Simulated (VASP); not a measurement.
# Al16N15O (a cell with a defect) in VASP: a series of runs, part 2 of 2

VASP 6.6.1.

## 4. Relaxation of the atoms, PBE

INCAR reads:

```
SYSTEM = Al16N15O
PREC = Accurate
ENCUT = 520
EDIFF = 1E-7
ISMEAR = 0
SIGMA = 0.01
LREAL = Auto
LASPH = .True.
NELM = 120
ALGO = Normal
ISIF = 2
LWAVE = .False.
LCHARG = .False.
GGA = PE
IBRION = 2
NSW = 100
EDIFFG = -0.03
NELECT = 130.0
GGA_COMPAT = .False.
NELMIN = 4
```

KPOINTS reads:

```
Automatic mesh
0
Gamma
  1 1 1
  0.25 0.25 0.25
```

POSCAR reads:

```
Al16N15O
1.0
    6.2604124000      0.0000000600      0.0000000000
   -3.1302062500      5.4216761500      0.0000000000
    0.0000000000      0.0000000000     10.0361163400
Al N O
16 15 1
Direct
    0.3333333300      0.1666666700      0.2496174300
    0.1666666700      0.3333333300      0.4996174300
    0.3333333300      0.1666666700      0.7496174300
    0.1666666700      0.3333333300      0.9996174300
    0.3333333300      0.6666666700      0.2496174300
    0.1666666700      0.8333333300      0.4996174300
    0.3333333300      0.6666666700      0.7496174300
    0.1666666700      0.8333333300      0.9996174300
    0.8333333300      0.1666666700      0.2496174300
    0.6666666700      0.3333333300      0.4996174300
    0.8333333300      0.1666666700      0.7496174300
    0.6666666700      0.3333333300      0.9996174300
    0.8333333300      0.6666666700      0.2496174300
    0.6666666700      0.8333333300      0.4996174300
    0.8333333300      0.6666666700      0.7496174300
    0.6666666700      0.8333333300      0.9996174300
    0.3333333300      0.1666666700      0.4403825700
    0.1666666700      0.3333333300      0.1903825700
    0.3333333300      0.1666666700      0.9403825700
    0.1666666700      0.3333333300      0.6903825700
    0.3333333300      0.6666666700      0.4403825700
    0.1666666700      0.8333333300      0.1903825700
    0.3333333300      0.6666666700      0.9403825700
    0.1666666700      0.8333333300      0.6903825700
    0.8333333300      0.1666666700      0.4403825700
    0.6666666700      0.3333333300      0.1903825700
    0.8333333300      0.1666666700      0.9403825700
    0.6666666700      0.3333333300      0.6903825700
    0.6666666700      0.8333333300      0.1903825700
    0.8333333300      0.6666666700      0.9403825700
    0.6666666700      0.8333333300      0.6903825700
    0.8333333300      0.6666666700      0.4403825700
```

Potentials or basis: VASP PAW PBE potentials, release 64 (Al, N, O).

Run with:

```sh
> cat potpaw_PBE.64/Al/POTCAR potpaw_PBE.64/N/POTCAR potpaw_PBE.64/O/POTCAR > POTCAR
> mpirun -np 1 vasp_std > vasp.out
```

OUTCAR:

```text
SYSTEM = Al16N15O
   PREC = Accurate
   ENCUT = 520
   EDIFF = 1E-7
   ISMEAR = 0
   LREAL = Auto
   LASPH = .True.
   NELM = 120
   ISIF = 2
   GGA = PE
   IBRION = 2
   NSW = 100
   EDIFFG = -0.03
   NELECT = 130.0
   NELMIN = 4

 ion  position               nearest neighbor table
   1  0.333  0.167  0.250-  18 1.90  26 1.90  22 1.90  17 1.91   2 3.09   4 3.09  10 3.09  12 3.09
                             6 3.09   8 3.09   9 3.13   9 3.13   5 3.13   5 3.13  13 3.13  13 3.13
   2  0.167  0.333  0.500-  17 1.90  25 1.90  21 1.90  20 1.91   1 3.09   3 3.09   9 3.09  11 3.09
                             5 3.09   7 3.09  10 3.13  10 3.13   6 3.13   6 3.13  14 3.13  14 3.13
   3  0.333  0.167  0.750-  20 1.90  28 1.90  24 1.90  19 1.91   2 3.09   4 3.09  10 3.09  12 3.09
                             6 3.09   8 3.09  11 3.13  11 3.13   7 3.13   7 3.13  15 3.13  15 3.13
   4  0.167  0.333  1.000-  19 1.90  27 1.90  23 1.90  18 1.91   1 3.09   3 3.09   9 3.09  11 3.09
                             5 3.09   7 3.09  12 3.13  12 3.13   8 3.13   8 3.13  16 3.13  16 3.13
   5  0.333  0.667  0.250-  22 1.90  29 1.90  18 1.90  21 1.91   6 3.09   8 3.09  14 3.09  16 3.09
                             2 3.09   4 3.09  13 3.13  13 3.13   1 3.13   1 3.13   9 3.13   9 3.13
   6  0.167  0.833  0.500-  21 1.90  32 1.90  17 1.90  24 1.91   5 3.09   7 3.09  13 3.09  15 3.09
                             1 3.09   3 3.09  14 3.13  14 3.13   2 3.13   2 3.13  10 3.13  10 3.13
   7  0.333  0.667  0.750-  24 1.90  31 1.90  20 1.90  23 1.91   6 3.09   8 3.09  14 3.09  16 3.09
                             2 3.09   4 3.09  15 3.13  15 3.13   3 3.13   3 3.13  11 3.13  11 3.13
[... 548 lines left out ...]

------------------------ aborting loop because EDIFF is reached ----------------------------------------
[... 127 lines left out ...]
--------------------------------------- Ionic step       27  -------------------------------------------

 number of electron     129.9999992 magnetization

 Free energy of the ion-electron system (eV)
  ---------------------------------------------------
  ext. energy  EPLUGINS =         0.00000000
  ---------------------------------------------------
  free energy    TOTEN  =      -226.96537858 eV

  energy without entropy =     -226.96537858  energy(sigma->0) =     -226.96537858

 E-fermi :   9.4704     XC(G=0): -10.8976

 val. band max:        9.4142828482   @ k =   0.2500   0.2500   0.2500
 cond. band min:      10.7374887719   @ k =   0.2500   0.2500   0.2500
 fundamental gap:      1.3232059237
 Fermi energy:         9.4704401081

 k-point     1 :       0.2500    0.2500    0.2500
  band No.  band energies     occupation
      1     -11.9085      2.00000
      2      -8.5874      2.00000
      3      -8.0771      2.00000
      4      -8.0277      2.00000
      5      -7.8708      2.00000
      6      -7.6007      2.00000
[... 69 lines left out ...]
     76      12.9446      0.00000
     77      13.1880      0.00000
 [bands above 77 left out]

------------------------ aborting loop because EDIFF is reached ----------------------------------------

  FORCE on cell =-STRESS in cart. coord.  units (eV):
  Direction    XX          YY          ZZ          XY          YZ          ZX
  --------------------------------------------------------------------------------------
  -------------------------------------------------------------------------------------
  Total        7.1822488      7.1822488     26.8510446      0.0000000      0.0000000     -0.0000000
  in kB       33.7807140     33.7807140    126.2901745      0.0000000      0.0000000     -0.0000000
  external PRESSURE =      64.6172008 kB  Pullay stress =       0.0000000 kB
[... 47 lines left out ...]
  FREE ENERGIE OF THE ION-ELECTRON SYSTEM (eV)
  ---------------------------------------------------
  free  energy   TOTEN  =      -226.9653785790 eV

  energy  without entropy=     -226.9653785790  energy(sigma->0) =     -226.96537858

 reached required accuracy - stopping structural energy minimisation
```

CONTCAR:

```text
Al16N15O
   1.00000000000000
     6.2604123999999999    0.0000000600000000    0.0000000000000000
    -3.1302062500000001    5.4216761499999997    0.0000000000000000
     0.0000000000000000    0.0000000000000000   10.0361163399999995
  Al              N               O
    16    15     1
Direct
     0.3347629079235034    0.1652370920764967    0.2528310814790056
     0.1666666699999979    0.3333333300000021    0.5017225094096006
     0.3326501611907448    0.1673498388092551    0.7555407656003117
     0.1666666699999979    0.3333333300000021    0.0056220424180529
     0.3347629079235034    0.6695258258470006    0.2528310814790056
     0.1472617176109214    0.8236308538054637    0.5093480668493305
[... 24 lines left out ...]
     0.6598687181338423    0.8401312818661577    0.7026866966125485
     0.8333333300000021    0.6666666699999979    0.3962242175649085

  0.00000000E+00  0.00000000E+00  0.00000000E+00
  0.00000000E+00  0.00000000E+00  0.00000000E+00
  0.00000000E+00  0.00000000E+00  0.00000000E+00
  0.00000000E+00  0.00000000E+00  0.00000000E+00
  0.00000000E+00  0.00000000E+00  0.00000000E+00
  0.00000000E+00  0.00000000E+00  0.00000000E+00
[... 24 lines left out ...]
  0.00000000E+00  0.00000000E+00  0.00000000E+00
  0.00000000E+00  0.00000000E+00  0.00000000E+00
```

Run time: 40 min. Hardware: 1 thread of Oxide Virtual Turin-like, shared host; peak memory 0.44 GiB.

Results:

* Free energy: -226.9654 eV
* Energy gained by relaxing: 38.4 meV/atom
* Ionic steps: 27
* Largest force after relaxing: 0.017 eV/Å

Forces in eV/Å, atoms in the order of the input:
```
Al   0.003 -0.002  0.002
Al   0.000  0.000  0.017
Al  -0.001  0.001 -0.001
Al   0.000  0.000 -0.005
Al   0.000  0.003  0.002
Al  -0.010 -0.006  0.005
Al   0.000 -0.001 -0.001
Al   0.001  0.001 -0.001
Al  -0.003 -0.002  0.002
Al   0.000  0.012  0.005
Al   0.001  0.001 -0.001
Al   0.000 -0.001 -0.001
Al   0.000  0.000 -0.007
Al   0.010 -0.006  0.005
Al   0.000  0.000  0.011
Al  -0.001  0.001 -0.001
N   -0.006  0.004 -0.006
N    0.000  0.000 -0.009
N   -0.001  0.001  0.000
N    0.000  0.000  0.003
N    0.000 -0.007 -0.006
N   -0.003 -0.002 -0.004
N    0.000 -0.001  0.000
N   -0.006 -0.003  0.007
N    0.006  0.004 -0.006
N    0.000  0.003 -0.004
N    0.001  0.001  0.000
N    0.000  0.007  0.007
N    0.003 -0.002 -0.004
N    0.000  0.000 -0.003
N    0.006 -0.003  0.007
O    0.000  0.000 -0.014
```

The path:
```
step  energy change (eV)  largest force (eV/Å)  pressure (GPa)
   1              0.0000                0.6431            7.30
   2             -0.1288                0.9114            7.11
   3             -0.1381                0.9784            7.09
   4             -0.2680                1.2308            7.10
   5             -0.4905                1.9031            7.49
   6             -0.5119                1.9391            7.50
   7             -0.5623                2.0280            7.51
   8             -0.5748                2.1471            7.52
   9             -0.5863                2.1020            7.51
  10             -0.6552                1.9768            7.44
  11             -0.8308                1.6184            7.27
  12             -1.0403                0.9828            7.00
  13             -0.8952                1.5130            6.80
  14             -1.0754                0.7635            6.88
  15             -1.1185                0.6516            6.78
  16             -1.1851                0.3689            6.54
  17             -1.1874                0.4364            6.50
  18             -1.1998                0.2777            6.49
  19             -1.2113                0.2694            6.51
  20             -1.2188                0.1916            6.49
  21             -1.2240                0.1818            6.49
  22             -1.2243                0.1535            6.49
  23             -1.2272                0.0567            6.47
  24             -1.2274                0.0474            6.47
  25             -1.2277                0.0371            6.47
  26             -1.2278                0.0459            6.47
  27             -1.2280                0.0168            6.46
```

Final structure:
```cif
data_structure
_symmetry_space_group_name_H-M 'P 1'
_symmetry_Int_Tables_number 1
_cell_length_a 6.2604
_cell_length_b 6.2604
_cell_length_c 10.0361
_cell_angle_alpha 90.000
_cell_angle_beta 90.000
_cell_angle_gamma 120.000
_cell_volume 340.65
loop_
_atom_site_label
_atom_site_type_symbol
_atom_site_fract_x
_atom_site_fract_y
_atom_site_fract_z
_atom_site_occupancy
Al1 Al 0.33476 0.16524 0.25283 1
Al2 Al 0.16667 0.33333 0.50172 1
Al3 Al 0.33265 0.16735 0.75554 1
Al4 Al 0.16667 0.33333 0.00562 1
Al5 Al 0.33476 0.66953 0.25283 1
Al6 Al 0.14726 0.82363 0.50935 1
Al7 Al 0.33265 0.66530 0.75554 1
Al8 Al 0.16799 0.83399 0.99498 1
Al9 Al 0.83047 0.16524 0.25283 1
Al10 Al 0.67637 0.35274 0.50935 1
Al11 Al 0.83470 0.16735 0.75554 1
Al12 Al 0.66601 0.33201 0.99498 1
Al13 Al 0.83333 0.66667 0.22040 1
Al14 Al 0.67637 0.82363 0.50935 1
Al15 Al 0.83333 0.66667 0.73017 1
Al16 Al 0.66601 0.83399 0.99498 1
N1 N 0.33538 0.16462 0.44250 1
N2 N 0.16667 0.33333 0.19443 1
N3 N 0.33086 0.16914 0.94363 1
N4 N 0.16667 0.33333 0.69292 1
N5 N 0.33538 0.67075 0.44250 1
N6 N 0.17357 0.83679 0.18457 1
N7 N 0.33086 0.66173 0.94363 1
N8 N 0.18026 0.84013 0.70269 1
N9 N 0.82925 0.16462 0.44250 1
N10 N 0.66321 0.32643 0.18457 1
N11 N 0.83827 0.16914 0.94363 1
N12 N 0.65987 0.31974 0.70269 1
N13 N 0.66321 0.83679 0.18457 1
N14 N 0.83333 0.66667 0.94025 1
N15 N 0.65987 0.84013 0.70269 1
O1 O 0.83333 0.66667 0.39622 1
```

Caveat: the k points lie up to 1.16 Å⁻¹ apart, too coarse for converged energies, forces and pressures; the cell carries a net charge on a neutralising background, which shifts energy and pressure; the cell is charged against a uniform background, so pressure and absolute levels hang on convention.
